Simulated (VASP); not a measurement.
# Ag (Fm-3m) in VASP: notebook

Ag is run at these levels: PBE; tasks: single point.

Program: VASP 6.6.1. These are calculated values, not measurements. Logs are shortened: lines on timing, memory, paths and dates and some standing lists are left out, and cuts for length are marked.

## 1. The cell of the first run

The structure is cubic, space group Fm-3m (No. 225). The conventional cell has a = 4.134 Å, b = 4.134 Å, c = 4.134 Å, α = 90.00°, β = 90.00°, γ = 90.00°. Ag (site symmetry m-3m) has 12 Ag at 2.92 Å within 3.9 Å.

## 2. Single point, PBE (17.66 Å³/atom)

The input, INCAR:

```
SYSTEM = Ag
PREC = Accurate
ENCUT = 500
EDIFF = 1E-6
ISMEAR = 0
SIGMA = 0.05
LREAL = .False.
LASPH = .True.
NELM = 120
ALGO = Normal
ISIF = 2
LWAVE = .False.
LCHARG = .False.
GGA = PE
NBANDS = 12
GGA_COMPAT = .False.
```

The input, KPOINTS:

```
Automatic mesh
0
Gamma
  8 8 8
  0 0 0
```

The input, POSCAR:

```
Ag
1.0
    0.0000000000      2.0670165304      2.0670165304
    2.0670165304      0.0000000000      2.0670165304
    2.0670165304      2.0670165304      0.0000000000
Ag
1
Direct
    0.0000000000      0.0000000000      0.0000000000
```

Potentials or basis: VASP PAW PBE potentials, release 64 (Ag).

Started as:

```sh
> cat potpaw_PBE.64/Ag/POTCAR > POTCAR
> mpirun -np 1 vasp_std > vasp.out
```

OUTCAR:

```text
SYSTEM = Ag
   PREC = Accurate
   ENCUT = 500
   EDIFF = 1E-6
   ISMEAR = 0
   LREAL = .False.
   LASPH = .True.
   NELM = 120
   ISIF = 2
   GGA = PE

 ion  position               nearest neighbor table
   1  0.000  0.000  0.000-

  LATTYP: Found a face centered cubic cell.
 ALAT       =     4.1340330608

  Lattice vectors:

 A1 = (   0.0000000000,   2.0670165304,   2.0670165304)
 A2 = (   2.0670165304,   0.0000000000,   2.0670165304)
 A3 = (   2.0670165304,   2.0670165304,   0.0000000000)

Analysis of symmetry for initial positions (statically):
=====================================================================
 Subroutine PRICEL returns:
 Original cell was already a primitive cell.

 Routine SETGRP: Setting up the symmetry group for a
 face centered cubic supercell.

 Subroutine GETGRP returns: Found 48 space group operations
 (whereof 48 operations were pure point group operations)
 out of a pool of 48 trial point group operations.

The static configuration has the point symmetry O_h .

Analysis of symmetry for dynamics (positions and initial velocities):
=====================================================================
 Subroutine PRICEL returns:
 Original cell was already a primitive cell.

 Routine SETGRP: Setting up the symmetry group for a
 face centered cubic supercell.

 Subroutine GETGRP returns: Found 48 space group operations
 (whereof 48 operations were pure point group operations)
 out of a pool of 48 trial point group operations.

The dynamic configuration has the point symmetry O_h .

 Subroutine INISYM returns: Found 48 space group operations
 (whereof 48 operations are pure point group operations),
 and found     1 'primitive' translations

----------------------------------------------------------------------------------------

                                     Primitive cell

  volume of cell :      17.6629

  direct lattice vectors                    reciprocal lattice vectors
     0.000000000  2.067016530  2.067016530    -0.241894534  0.241894534  0.241894534
     2.067016530  0.000000000  2.067016530     0.241894534 -0.241894534  0.241894534
     2.067016530  2.067016530  0.000000000     0.241894534  0.241894534 -0.241894534

  length of vectors
     2.923202811  2.923202811  2.923202811     0.418973623  0.418973623  0.418973623

  position of ions in fractional coordinates (direct lattice)
     0.000000000  0.000000000  0.000000000

  ion indices of the primitive-cell ions
   primitive index   ion index
                 1           1

----------------------------------------------------------------------------------------

 KPOINTS: Automatic mesh

Automatic generation of k-mesh.
 Grid dimensions read from file:
 generate k-points for:    8    8    8

 Generating k-lattice:

  Cartesian coordinates                     Fractional coordinates (reciprocal lattice)
    -0.030236817  0.030236817  0.030236817     0.125000000  0.000000000  0.000000000
     0.030236817 -0.030236817  0.030236817     0.000000000  0.125000000  0.000000000
     0.030236817  0.030236817 -0.030236817     0.000000000  0.000000000  0.125000000

  Length of vectors
     0.052371703  0.052371703  0.052371703

  Shift w.r.t. Gamma in fractional coordinates (k-lattice)
     0.000000000  0.000000000  0.000000000

 Subroutine IBZKPT returns following result:
 ===========================================

 Found     29 irreducible k-points:

 Following reciprocal coordinates:
            Coordinates               Weight
  0.000000  0.000000  0.000000      1.000000
  0.125000  0.000000  0.000000      8.000000
  0.250000  0.000000  0.000000      8.000000
  0.375000  0.000000  0.000000      8.000000
  0.500000  0.000000  0.000000      4.000000
  0.125000  0.125000  0.000000      6.000000
[... 16 lines left out ...]
  0.500000  0.250000  0.125000     48.000000
 -0.375000  0.250000  0.125000     24.000000
 [... further k-points ...]
   k-points           NKPTS =     29   k-points in BZ     NKDIM =     29   number of bands    NBANDS=     12
   number of dos      NEDOS =    301   number of ions     NIONS =      1
   total plane-waves  NPLWV =  13824
   dimension x,y,z NGX =    24 NGY =   24 NGZ =   24
   dimension x,y,z NGXF=    48 NGYF=   48 NGZF=   48
   ions per type =               1
   NGX,Y,Z   is equivalent  to a cutoff of  13.65, 13.65, 13.65 a.u.
   NGXF,Y,Z  is equivalent  to a cutoff of  27.30, 27.30, 27.30 a.u.
 SYSTEM =  Ag
   PREC   = accura    normal or accurate (medium, high low for compatibility)
   ISTART =      0    job   : 0-new  1-cont  2-samecut
   ICHARG =      2    charge: 1-file 2-atom 10-const
   ISPIN  =      1    spin polarized calculation?
   LNONCOLLINEAR =      F non collinear calculations
   LSORBIT =      F    spin-orbit coupling
   LASPH  =      T    aspherical Exc in radial PAW
   ENCUT  =  500.0 eV  36.75 Ry    6.06 a.u.   5.33  5.33  5.33*2*pi/ulx,y,z
   NELM   =    120;   NELMIN=  2; NELMDL= -5     # of ELM steps
   EDIFF  = 0.1E-05   stopping-criterion for ELM
   LREAL  =      F    real-space projection
   EDIFFG = 0.1E-04   stopping-criterion for IOM
   NSW    =      0    number of steps for IOM
   IBRION =     -1    ionic relax: 0-MD 1-quasi-New 2-CG
   NFREE  =      0    steps in history (QN), initial steepest desc. (CG)
   ISIF   =      2    stress and relaxation
   ISYM   =      2    0-nonsym 1-usesym 2-fastsym
   POTIM  = 0.5000    time-step for ionic-motion
   TEBEG  =    0.0;   TEEND  =   0.0 temperature during run
   PSTRESS=    0.0 pullay stress
   NELECT =      11.0000    total number of electrons
   NUPDOWN=      -1.0000    fix difference up-down
   EMIN   =  10.00;   EMAX   =-10.00  energy-range for DOS
   EFERMI =   0.00;   METHOD = LEGACY
   ISMEAR =     0;   SIGMA  =   0.05  broadening in eV -4-tet -1-fermi 0-gaus
   EFERMI_NEDOS =   21; number of points for ismear=-14 and -15
   IALGO  =     38    algorithm
   IMIX   =      4    mixing-type and parameters
     AMIX     =   0.40;   BMIX     =  1.00
     AMIX_MAG =   1.60;   BMIX_MAG =  1.00
  volume/ion in A,a.u.               =      17.66       119.20
  Fermi-wavevector in a.u.,A,eV,Ry     =   1.398036  2.641906 26.592661  1.954505
  Thomas-Fermi vector in A             =   2.521234
   LORBIT       =      0    0 simple, 1 ext, 2 COOP (PROOUT), +10 PAW based schemes
   GGA     = PE    functional components
   LHFCALC =     F    Hartree Fock is set to
   AEXX    =    0.0000 exact exchange contribution
   IVDW    =     0    specifies the selected vdW correction
   LEPSILON=     F    determine dielectric tensor
   LRPA    =     F    only Hartree local field effects (RPA)
 non-spin polarized calculation
 Gauss-broadening in eV      SIGMA  =   0.05
  energy-cutoff  :      500.00
  volume of cell :       17.66
 maximum number of plane-waves:       464
 NGX is ok and might be reduce to    24

 number of electron      10.9999999 magnetization

 Free energy of the ion-electron system (eV)
  ---------------------------------------------------
  ext. energy  EPLUGINS =         0.00000000
  ---------------------------------------------------
  free energy    TOTEN  =        -2.68889199 eV

  energy without entropy =       -2.68734419  energy(sigma->0) =       -2.68811809

 E-fermi :   7.7010     XC(G=0): -11.9991

 val. band max:        7.6629589475   @ k =   0.5000   0.2500   0.1250
 cond. band min:       8.1563909118   @ k =   0.5000   0.3750   0.1250
 fundamental gap:      0.4934319643
 Fermi energy:         7.7010498489

 k-point     1 :       0.0000    0.0000    0.0000
  band No.  band energies     occupation
      1       0.4379      2.00000
      2       3.2743      2.00000
      3       3.2743      2.00000
      4       3.2743      2.00000
      5       4.2460      2.00000
      6       4.2460      2.00000
      7      23.8940      0.00000
      8      27.2628      0.00000
      9      27.2628      0.00000
     10      27.2628      0.00000
     11      31.9832      0.00000
     12      32.9068      0.00000

 k-point     2 :       0.1250    0.0000    0.0000
  band No.  band energies     occupation
      1       0.8959      2.00000
      2       3.1936      2.00000
      3       3.3857      2.00000
      4       3.3857      2.00000
      5       4.2144      2.00000
      6       4.2144      2.00000
      7      23.2791      0.00000
      8      24.9106      0.00000
      9      27.3697      0.00000
     10      27.3697      0.00000
     11      30.9824      0.00000
     12      32.3380      0.00000

 k-point     3 :       0.2500    0.0000    0.0000
  band No.  band energies     occupation
      1       1.7780      2.00000
      2       3.4636      2.00000
      3       3.4636      2.00000
      4       3.5263      2.00000
      5       4.3647      2.00000
      6       4.3647      2.00000
      7      18.8274      0.00000
      8      24.4305      0.00000
      9      27.1484      0.00000
     10      27.1484      0.00000
     11      30.4749      0.00000
     12      30.8746      0.00000

 k-point     4 :       0.3750    0.0000    0.0000
  band No.  band energies     occupation
      1       1.8539      2.00000
      2       3.3310      2.00000
      3       3.3310      2.00000
      4       4.7813      2.00000
      5       4.7813      2.00000
      6       5.5796      2.00000
      7      14.2291      0.00000
      8      23.5363      0.00000
      9      26.0664      0.00000
     10      26.0664      0.00000
     11      30.3372      0.00000
     12      30.3372      0.00000

 k-point     5 :       0.5000    0.0000    0.0000
  band No.  band energies     occupation
      1       1.7745      2.00000
      2       3.2547      2.00000
      3       3.2547      2.00000
      4       4.9940      2.00000
      5       4.9940      2.00000
      6       7.6467      1.87576
      7      11.3651      0.00000
      8      23.1217      0.00000
      9      25.4592      0.00000
     10      25.4592      0.00000
     11      30.3071      0.00000
     12      30.3071      0.00000
[... 228 lines left out ...]
      1       1.7382      2.00000
      2       1.8662      2.00000
      3       4.9632      2.00000
      4       5.1891      2.00000
      5       5.1891      2.00000
      6       9.5894      0.00000
      7      14.4237      0.00000
      8      18.4369      0.00000
      9      18.4369      0.00000
     10      24.7193      0.00000
     11      24.7480      0.00000
     12      37.1902      0.00000

 k-point    22 :       0.3750    0.2500    0.1250
  band No.  band energies     occupation
      1       2.5443      2.00000
      2       2.6843      2.00000
      3       3.3522      2.00000
      4       4.0922      2.00000
      5       4.2830      2.00000
      6       5.5192      2.00000
      7      19.5604      0.00000
      8      19.8900      0.00000
      9      23.8968      0.00000
     10      27.0312      0.00000
     11      28.7237      0.00000
     12      31.9740      0.00000

 k-point    23 :       0.5000    0.2500    0.1250
  band No.  band energies     occupation
      1       2.4568      2.00000
      2       2.9936      2.00000
      3       3.3189      2.00000
      4       4.0118      2.00000
      5       4.7262      2.00000
      6       7.6630      1.71869
      7      15.1159      0.00000
      8      19.4621      0.00000
      9      21.7581      0.00000
     10      26.7208      0.00000
     11      30.1314      0.00000
     12      33.4131      0.00000

 k-point    24 :      -0.3750    0.2500    0.1250
  band No.  band energies     occupation
      1       2.4029      2.00000
      2       2.8567      2.00000
      3       3.6963      2.00000
      4       3.8431      2.00000
      5       4.9239      2.00000
      6      10.2069      0.00000
      7      11.7309      0.00000
      8      20.0598      0.00000
      9      20.2890      0.00000
     10      26.1593      0.00000
     11      30.7650      0.00000
     12      34.8247      0.00000

 [... further k-points ...]

------------------------ aborting loop because EDIFF is reached ----------------------------------------

  FORCE on cell =-STRESS in cart. coord.  units (eV):
  Direction    XX          YY          ZZ          XY          YZ          ZX
  --------------------------------------------------------------------------------------
  -------------------------------------------------------------------------------------
  Total        0.1477286      0.1477286      0.1477286     -0.0000000      0.0000000     -0.0000000
  in kB       13.4002586     13.4002586     13.4002586     -0.0000000      0.0000000     -0.0000000
  external PRESSURE =      13.4002586 kB  Pullay stress =       0.0000000 kB

 VOLUME and BASIS-vectors are now :
 -----------------------------------------------------------------------------
  energy-cutoff  :      500.00
  volume of cell :       17.66
      direct lattice vectors                 reciprocal lattice vectors
     0.000000000  2.067016530  2.067016530    -0.241894534  0.241894534  0.241894534
     2.067016530  0.000000000  2.067016530     0.241894534 -0.241894534  0.241894534
     2.067016530  2.067016530  0.000000000     0.241894534  0.241894534 -0.241894534

 POSITION                                       TOTAL-FORCE (eV/Angst)
 -----------------------------------------------------------------------------------
      0.00000      0.00000      0.00000         0.000000      0.000000      0.000000
 -----------------------------------------------------------------------------------
    total drift:                               -0.000000      0.000000     -0.000000

  FREE ENERGIE OF THE ION-ELECTRON SYSTEM (eV)
  ---------------------------------------------------
  free  energy   TOTEN  =        -2.6888919909 eV

  energy  without entropy=       -2.6873441884  energy(sigma->0) =       -2.68811809
```

Wall time 3.5 s (1 thread of Intel Xeon 8481C, shared host); peak memory 0.14 GiB.

What came out:

```
Free energy            : -2.6889 eV
Pressure               : 1.3 GPa
Band gap on the k mesh : zero (an odd number of electrons rules out a gap without spin polarisation)
```

## 3. Single point, PBE (17.92 Å³/atom)

This run uses another cell than the first one, of 17.92 Å³/atom.

The input, INCAR:

```
SYSTEM = Ag
  ALGO = Normal
  EDIFF = 1E-6
  ENCUT = 500
  GGA = PE
  GGA_COMPAT = .FALSE.
  ISIF = 2
  ISMEAR = 0
  LASPH = .TRUE.
  LCHARG = .FALSE.
  LREAL = .FALSE.
  LWAVE = .FALSE.
  NBANDS = 12
  NELM = 120
  PREC = Accurate
  SIGMA = 0.05
```

The input, KPOINTS:

```
k-points
0
G
  8 8 8
  0 0 0
```

The input, POSCAR:

```
Ag
1.0
    0.0000000000      2.0771247290      2.0771247290
    2.0771247290      0.0000000000      2.0771247290
    2.0771247290      2.0771247290      0.0000000000
Ag
1
Direct
    0.0000000000      0.0000000000      0.0000000000
```

Potentials or basis: VASP PAW PBE potentials, release 64 (Ag).

Started as:

```sh
> cat potpaw_PBE.64/Ag/POTCAR > POTCAR
> mpirun -np 1 vasp_std > vasp.out
```

Wall time 5.2 s (1 thread of Intel Xeon 8481C, shared host); peak memory 0.14 GiB.

It converged, with:

- Free energy: -2.6901 eV
- Pressure: 0.1 GPa
- Band gap on the k mesh: zero (an odd number of electrons rules out a gap without spin polarisation)

Levels at points of the mesh, in eV from the Fermi level:
| k point | band 2 | band 3 | band 4 | band 5 | band 6 | band 7 | band 8 | band 9 | band 10 | band 11 |
| --- | --- | --- | --- | --- | --- | --- | --- | --- | --- | --- |
| (0.00, 0.00, 0.00) | -4.37 | -4.37 | -4.37 | -3.43 | -3.43 | 16.16 | 19.44 | 19.44 | 19.44 | 24.13 |
| (0.50, 0.00, 0.00) | -4.39 | -4.39 | -2.70 | -2.70 | -0.01 | 3.59 | 15.38 | 17.61 | 17.61 | 22.40 |
| (0.50, 0.50, 0.00) | -5.75 | -2.73 | -2.51 | -2.51 | 1.90 | 6.62 | 10.66 | 10.66 | 16.85 | 16.86 |

The gap in the log of VASP goes by the Fermi energy; the results here count the filled bands.